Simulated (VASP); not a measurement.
# W3Se (Pm-3m) in VASP: notebook

The runs below take W3Se through relaxation of cell and atoms, single point, with PBE.

Everything below comes from runs of VASP 6.6.1. Logs are shortened: lines on timing, memory, paths and dates and some standing lists are left out, and cuts for length are marked.

## (1) The cell of the first run

The structure is cubic, space group Pm-3m (No. 221). The conventional cell has a = 4.170 Å, b = 4.170 Å, c = 4.170 Å, α = 90.00°, β = 90.00°, γ = 90.00°. Within 3.9 Å of W (site symmetry 4/mmm) lie 8 W at 2.95 Å and 4 Se at 2.95 Å. Within 3.9 Å of Se (site symmetry m-3m) lie 12 W at 2.95 Å.

## (2) Relaxation of cell and atoms, PBE

The input, INCAR:

```
SYSTEM = W3Se
PREC = Accurate ; ENCUT = 500
EDIFF = 1E-7 ; ISMEAR = 0
SIGMA = 0.1 ; LREAL = .FALSE.
LASPH = .TRUE. ; NELM = 120
ALGO = Normal ; ISIF = 3
LWAVE = .FALSE. ; LCHARG = .FALSE.
GGA = PE ; IBRION = 2
NSW = 90 ; EDIFFG = -0.04
GGA_COMPAT = .FALSE. ; NELMIN = 4
```

The input, KPOINTS:

```
regular mesh
0
G
  4 4 4
  0 0 0
```

The input, POSCAR:

```
W3Se
1.0
    4.1695301292      0.0000000000      0.0000000000
    0.0000000000      4.1695301292      0.0000000000
    0.0000000000      0.0000000000      4.1695301292
W Se
3 1
Direct
    0.0000000000      0.5000000000      0.5000000000
    0.5000000000      0.0000000000      0.5000000000
    0.5000000000      0.5000000000      0.0000000000
    0.0000000000      0.0000000000      0.0000000000
```

Potentials or basis: VASP PAW PBE potentials, release 64 (W_sv, Se).

Run with:

```bash
$ cat potpaw_PBE.64/W_sv/POTCAR potpaw_PBE.64/Se/POTCAR > POTCAR
$ mpirun -np 1 vasp_std > vasp.out
```

OUTCAR:

```text
SYSTEM = W3Se
   PREC = Accurate
   ENCUT = 500
   EDIFF = 1E-7
   ISMEAR = 0
   LREAL = .FALSE.
   LASPH = .TRUE.
   NELM = 120
   ISIF = 3
   GGA = PE
   IBRION = 2
   NSW = 90
   EDIFFG = -0.04
   NELMIN = 4

 ion  position               nearest neighbor table
   1  0.000  0.500  0.500-   2 2.95   3 2.95   4 2.95   3 2.95   4 2.95   2 2.95   4 2.95   4 2.95
                             2 2.95   3 2.95   3 2.95   2 2.95
   2  0.500  0.000  0.500-   1 2.95   3 2.95   4 2.95   3 2.95   4 2.95   1 2.95   3 2.95   3 2.95
                             1 2.95   4 2.95   4 2.95   1 2.95
   3  0.500  0.500  0.000-   1 2.95   2 2.95   4 2.95   1 2.95   2 2.95   2 2.95   4 2.95   2 2.95
                             1 2.95   4 2.95   1 2.95   4 2.95
   4  0.000  0.000  0.000-   1 2.95   2 2.95   3 2.95   1 2.95   2 2.95   1 2.95   3 2.95   1 2.95
                             2 2.95   3 2.95   2 2.95   3 2.95

  LATTYP: Found a simple cubic cell.
 ALAT       =     4.1695301292

  Lattice vectors:

 A1 = (   4.1695301292,   0.0000000000,   0.0000000000)
 A2 = (   0.0000000000,   4.1695301292,   0.0000000000)
 A3 = (   0.0000000000,   0.0000000000,   4.1695301292)

Analysis of symmetry for initial positions (statically):
=====================================================================
 Subroutine PRICEL returns:
 Original cell was already a primitive cell.

 Routine SETGRP: Setting up the symmetry group for a
 simple cubic supercell.

 Subroutine GETGRP returns: Found 48 space group operations
 (whereof 48 operations were pure point group operations)
 out of a pool of 48 trial point group operations.

The static configuration has the point symmetry O_h .

Analysis of symmetry for dynamics (positions and initial velocities):
=====================================================================
 Subroutine PRICEL returns:
 Original cell was already a primitive cell.

 Routine SETGRP: Setting up the symmetry group for a
 simple cubic supercell.

 Subroutine GETGRP returns: Found 48 space group operations
 (whereof 48 operations were pure point group operations)
 out of a pool of 48 trial point group operations.

The dynamic configuration has the point symmetry O_h .

 Subroutine INISYM returns: Found 48 space group operations
 (whereof 48 operations are pure point group operations),
 and found     1 'primitive' translations

----------------------------------------------------------------------------------------

                                     Primitive cell

  volume of cell :      72.4872

  direct lattice vectors                    reciprocal lattice vectors
     4.169530129  0.000000000  0.000000000     0.239835178  0.000000000  0.000000000
     0.000000000  4.169530129  0.000000000     0.000000000  0.239835178  0.000000000
     0.000000000  0.000000000  4.169530129     0.000000000  0.000000000  0.239835178

  length of vectors
     4.169530129  4.169530129  4.169530129     0.239835178  0.239835178  0.239835178

  position of ions in fractional coordinates (direct lattice)
     0.000000000  0.500000000  0.500000000
     0.500000000  0.000000000  0.500000000
     0.500000000  0.500000000  0.000000000
     0.000000000  0.000000000  0.000000000

  ion indices of the primitive-cell ions
   primitive index   ion index
                 1           1
                 2           2
                 3           3
                 4           4

----------------------------------------------------------------------------------------

 KPOINTS: regular mesh

Automatic generation of k-mesh.
 Grid dimensions read from file:
 generate k-points for:    4    4    4

 Generating k-lattice:

  Cartesian coordinates                     Fractional coordinates (reciprocal lattice)
     0.059958794  0.000000000  0.000000000     0.250000000  0.000000000  0.000000000
     0.000000000  0.059958794  0.000000000     0.000000000  0.250000000  0.000000000
     0.000000000  0.000000000  0.059958794     0.000000000  0.000000000  0.250000000

  Length of vectors
     0.059958794  0.059958794  0.059958794

  Shift w.r.t. Gamma in fractional coordinates (k-lattice)
     0.000000000  0.000000000  0.000000000

 Subroutine IBZKPT returns following result:
 ===========================================

 Found     10 irreducible k-points:

 Following reciprocal coordinates:
            Coordinates               Weight
  0.000000  0.000000  0.000000      1.000000
  0.250000  0.000000  0.000000      6.000000
  0.500000  0.000000  0.000000      3.000000
  0.250000  0.250000  0.000000     12.000000
  0.500000  0.250000  0.000000     12.000000
  0.500000  0.500000  0.000000      3.000000
  0.250000  0.250000  0.250000      8.000000
  0.500000  0.250000  0.250000     12.000000
  0.500000  0.500000  0.250000      6.000000
  0.500000  0.500000  0.500000      1.000000
   k-points           NKPTS =     10   k-points in BZ     NKDIM =     10   number of bands    NBANDS=     28
   number of dos      NEDOS =    301   number of ions     NIONS =      4
   total plane-waves  NPLWV =  27000
   dimension x,y,z NGX =    30 NGY =   30 NGZ =   30
   dimension x,y,z NGXF=    60 NGYF=   60 NGZF=   60
   ions per type =               3   1
   NGX,Y,Z   is equivalent  to a cutoff of  11.96, 11.96, 11.96 a.u.
   NGXF,Y,Z  is equivalent  to a cutoff of  23.92, 23.92, 23.92 a.u.
 SYSTEM =  W3Se
   PREC   = accura    normal or accurate (medium, high low for compatibility)
   ISTART =      0    job   : 0-new  1-cont  2-samecut
   ICHARG =      2    charge: 1-file 2-atom 10-const
   ISPIN  =      1    spin polarized calculation?
   LNONCOLLINEAR =      F non collinear calculations
   LSORBIT =      F    spin-orbit coupling
   LASPH  =      T    aspherical Exc in radial PAW
   ENCUT  =  500.0 eV  36.75 Ry    6.06 a.u.   7.60  7.60  7.60*2*pi/ulx,y,z
   NELM   =    120;   NELMIN=  4; NELMDL= -5     # of ELM steps
   EDIFF  = 0.1E-06   stopping-criterion for ELM
   LREAL  =      F    real-space projection
   EDIFFG = -.4E-01   stopping-criterion for IOM
   NSW    =     90    number of steps for IOM
   IBRION =      2    ionic relax: 0-MD 1-quasi-New 2-CG
   NFREE  =      1    steps in history (QN), initial steepest desc. (CG)
   ISIF   =      3    stress and relaxation
   ISYM   =      2    0-nonsym 1-usesym 2-fastsym
   POTIM  = 0.5000    time-step for ionic-motion
   TEBEG  =    0.0;   TEEND  =   0.0 temperature during run
   PSTRESS=    0.0 pullay stress
   NELECT =      48.0000    total number of electrons
   NUPDOWN=      -1.0000    fix difference up-down
   EMIN   =  10.00;   EMAX   =-10.00  energy-range for DOS
   EFERMI =   0.00;   METHOD = LEGACY
   ISMEAR =     0;   SIGMA  =   0.10  broadening in eV -4-tet -1-fermi 0-gaus
   EFERMI_NEDOS =   21; number of points for ismear=-14 and -15
   IALGO  =     38    algorithm
   IMIX   =      4    mixing-type and parameters
     AMIX     =   0.40;   BMIX     =  1.00
     AMIX_MAG =   1.60;   BMIX_MAG =  1.00
  volume/ion in A,a.u.               =      18.12       122.29
  Fermi-wavevector in a.u.,A,eV,Ry     =   1.426926  2.696499 27.703066  2.036118
  Thomas-Fermi vector in A             =   2.547151
   LORBIT       =      0    0 simple, 1 ext, 2 COOP (PROOUT), +10 PAW based schemes
   GGA     = PE    functional components
   LHFCALC =     F    Hartree Fock is set to
   AEXX    =    0.0000 exact exchange contribution
   IVDW    =     0    specifies the selected vdW correction
   LEPSILON=     F    determine dielectric tensor
   LRPA    =     F    only Hartree local field effects (RPA)
 conjugate gradient relaxation of ions
 non-spin polarized calculation
 Gauss-broadening in eV      SIGMA  =   0.10
  energy-cutoff  :      500.00
  volume of cell :       72.49
 maximum number of plane-waves:      1856
   NGX = 15   NGY = 15   NGZ = 15

--------------------------------------- Ionic step        1  -------------------------------------------

 number of electron      48.0000007 magnetization

 Free energy of the ion-electron system (eV)
  ---------------------------------------------------
  ext. energy  EPLUGINS =         0.00000000
  ---------------------------------------------------
  free energy    TOTEN  =       -38.14242107 eV

  energy without entropy =      -38.10421756  energy(sigma->0) =      -38.12331931

 E-fermi :   9.4636     XC(G=0): -12.4488

 val. band max:        9.4535472870   @ k =   0.5000   0.0000   0.0000
 cond. band min:       9.4833890793   @ k =   0.5000   0.5000   0.5000
 fundamental gap:      0.0298417923
 Fermi energy:         9.4635725201

 k-point     1 :       0.0000    0.0000    0.0000
  band No.  band energies     occupation
      1     -64.9898      2.00000
      2     -64.9228      2.00000
      3     -64.9228      2.00000
      4     -29.3966      2.00000
      5     -29.3966      2.00000
      6     -29.3966      2.00000
[... 20 lines left out ...]
     27      11.8269      0.00000
     28      11.8269      0.00000
[... 366 lines left out ...]
 VOLUME and BASIS-vectors are now :
 -----------------------------------------------------------------------------
  energy-cutoff  :      500.00
  volume of cell :       66.51
      direct lattice vectors                 reciprocal lattice vectors
     4.051658910 -0.000000000 -0.000000000     0.246812484  0.000000000 -0.000000000
    -0.000000000  4.051658910 -0.000000000     0.000000000  0.246812484 -0.000000000
     0.000000000  0.000000000  4.051658910     0.000000000  0.000000000  0.246812484

 POSITION                                       TOTAL-FORCE (eV/Angst)
 -----------------------------------------------------------------------------------
      0.00000      2.02583      2.02583        -0.000000      0.000000      0.000000
      2.02583     -0.00000      2.02583         0.000000      0.000000      0.000000
      2.02583      2.02583     -0.00000         0.000000      0.000000      0.000000
      0.00000      0.00000      0.00000         0.000000     -0.000000      0.000000
 -----------------------------------------------------------------------------------
    total drift:                                0.000000      0.000000     -0.000000

  FREE ENERGIE OF THE ION-ELECTRON SYSTEM (eV)
  ---------------------------------------------------
  free  energy   TOTEN  =       -38.4344554655 eV

  energy  without entropy=      -38.3944799322  energy(sigma->0) =      -38.41446770

--------------------------------------- Ionic step        4  -------------------------------------------

 number of electron      47.9999995 magnetization

 Free energy of the ion-electron system (eV)
  ---------------------------------------------------
  ext. energy  EPLUGINS =         0.00000000
  ---------------------------------------------------
  free energy    TOTEN  =       -38.43481342 eV

  energy without entropy =      -38.39532921  energy(sigma->0) =      -38.41507132

 E-fermi :  10.7553     XC(G=0): -12.9158

 val. band max:       10.6804351931   @ k =   0.5000   0.0000   0.0000
 cond. band min:      10.7589831658   @ k =   0.5000   0.5000   0.5000
 fundamental gap:      0.0785479727
 Fermi energy:        10.7552868279

 k-point     1 :       0.0000    0.0000    0.0000
  band No.  band energies     occupation
      1     -63.6167      2.00000
      2     -63.5156      2.00000
      3     -63.5156      2.00000
      4     -28.1635      2.00000
      5     -28.1635      2.00000
      6     -28.1635      2.00000
[... 20 lines left out ...]
     27      13.4015      0.00000
     28      13.4015      0.00000
[... 290 lines left out ...]
 VOLUME and BASIS-vectors are now :
 -----------------------------------------------------------------------------
  energy-cutoff  :      500.00
  volume of cell :       66.35
      direct lattice vectors                 reciprocal lattice vectors
     4.048352273 -0.000000000 -0.000000000     0.247014077  0.000000000 -0.000000000
    -0.000000000  4.048352273 -0.000000000     0.000000000  0.247014077 -0.000000000
     0.000000000  0.000000000  4.048352273     0.000000000  0.000000000  0.247014077

 POSITION                                       TOTAL-FORCE (eV/Angst)
 -----------------------------------------------------------------------------------
      0.00000      2.02418      2.02418        -0.000000      0.000000      0.000000
      2.02418     -0.00000      2.02418         0.000000      0.000000      0.000000
      2.02418      2.02418     -0.00000         0.000000      0.000000      0.000000
      0.00000      0.00000      0.00000         0.000000     -0.000000      0.000000
 -----------------------------------------------------------------------------------
    total drift:                                0.000000      0.000000     -0.000000

  FREE ENERGIE OF THE ION-ELECTRON SYSTEM (eV)
  ---------------------------------------------------
  free  energy   TOTEN  =       -38.4348134193 eV

  energy  without entropy=      -38.3953292119  energy(sigma->0) =      -38.41507132

 reached required accuracy - stopping structural energy minimisation
```

Run time: 62 s. Hardware: 1 thread of Intel Xeon 8481C, shared host; peak memory 0.18 GiB.

What came out:

```yaml
Free_energy: -38.4348 eV
Relaxed_volume: 16.59 Å³/atom
Relaxed_cell: a = 4.048 Å, b = 4.048 Å, c = 4.048 Å, α = 90.00°, β = 90.00°, γ = 90.00°
Space_group_after_relaxing_to_0.1_Å: Pm-3m (No. 221)
Energy_gained_by_relaxing: 73.1 meV/atom
Ionic_steps: 4
Pressure_after_relaxing: -0.1 GPa
Band_gap_on_the_k_mesh: zero (bands 24 and 25 overlap by 0.55 eV)
```

Step by step:
```
step  energy change (eV)  largest force (eV/Å)  pressure (GPa)  volume (Å³)
   1              0.0000                0.0000          -14.35        72.49
   2              0.7682                0.0000           41.52        56.76
   3             -0.2920                0.0000           -0.57        66.51
   4             -0.2924                0.0000           -0.12        66.35
```

Final structure:
```yaml
crystal:
  lattice:
    - [4.04835, 0.00000, 0.00000]
    - [0.00000, 4.04835, 0.00000]
    - [0.00000, 0.00000, 4.04835]
  atoms:
    - { symbol: W, position: [0.00000, 0.50000, 0.50000] }
    - { symbol: W, position: [0.50000, 0.00000, 0.50000] }
    - { symbol: W, position: [0.50000, 0.50000, 0.00000] }
    - { symbol: Se, position: [0.00000, 0.00000, 0.00000] }
```

Caveat: the k points lie up to 0.39 Å⁻¹ apart in the final cell, too coarse for converged energies and pressures of a metal; spin-orbit coupling is left out, which moves the levels of the heavy elements.

## (3) Single point, PBE

The input, INCAR:

```
SYSTEM = W3Se
PREC     = Accurate       ! precision mode
ENCUT    = 500            ! plane-wave cutoff, eV
EDIFF    = 1E-6           ! SCF threshold, eV
ISMEAR   = 0              ! smearing method
SIGMA    = 0.1            ! smearing width, eV
LREAL    = .FALSE.        ! projectors in reciprocal space
LASPH    = .TRUE.         ! aspherical terms in the spheres
NELM     = 120            ! most SCF steps
ALGO     = Normal         ! electronic algorithm
ISIF     = 2              ! what is computed and relaxed
LWAVE    = .FALSE.        ! write WAVECAR
LCHARG   = .FALSE.        ! write CHGCAR
GGA      = PE             ! functional
NBANDS   = 32             ! bands
GGA_COMPAT= .FALSE.
```

The input, KPOINTS:

```
Automatic mesh
0
G
  4 4 4
  0 0 0
```

POSCAR is that of step 2.

Potentials or basis: VASP PAW PBE potentials, release 64 (W_sv, Se).

Run with:

```bash
$ cat potpaw_PBE.64/W_sv/POTCAR potpaw_PBE.64/Se/POTCAR > POTCAR
$ mpirun -np 1 vasp_std > vasp.out
```

Wall time 17 s (1 thread of Intel Xeon 8481C, shared host); peak memory 0.17 GiB.

The run converged. Its results:

| Property | Result |
| --- | --- |
| Free energy | -38.1424 eV |
| Pressure | -14.4 GPa |
| Band gap on the k mesh | zero (bands 24 and 25 overlap by 0.62 eV) |

Levels at points of the mesh, in eV from the Fermi level:
| k point | band 22 | band 23 | band 24 | band 25 | band 26 | band 27 |
| --- | --- | --- | --- | --- | --- | --- |
| (0.00, 0.00, 0.00) | -3.76 | -1.93 | 0.23 | 0.23 | 0.23 | 2.36 |
| (0.50, 0.00, 0.00) | -1.40 | -1.27 | -0.96 | -0.03 | -0.03 | -0.01 |
| (0.50, 0.50, 0.00) | -1.26 | -0.69 | -0.03 | -0.03 | 0.12 | 0.16 |
| (0.50, 0.50, 0.50) | -1.31 | -0.85 | -0.16 | 0.02 | 0.02 | 0.02 |

Caveat: the k points lie up to 0.38 Å⁻¹ apart, too coarse for converged energies and pressures of a metal; spin-orbit coupling is left out, which moves the levels of the heavy elements.

The gap in the log of VASP goes by the Fermi energy; the results here count the filled bands.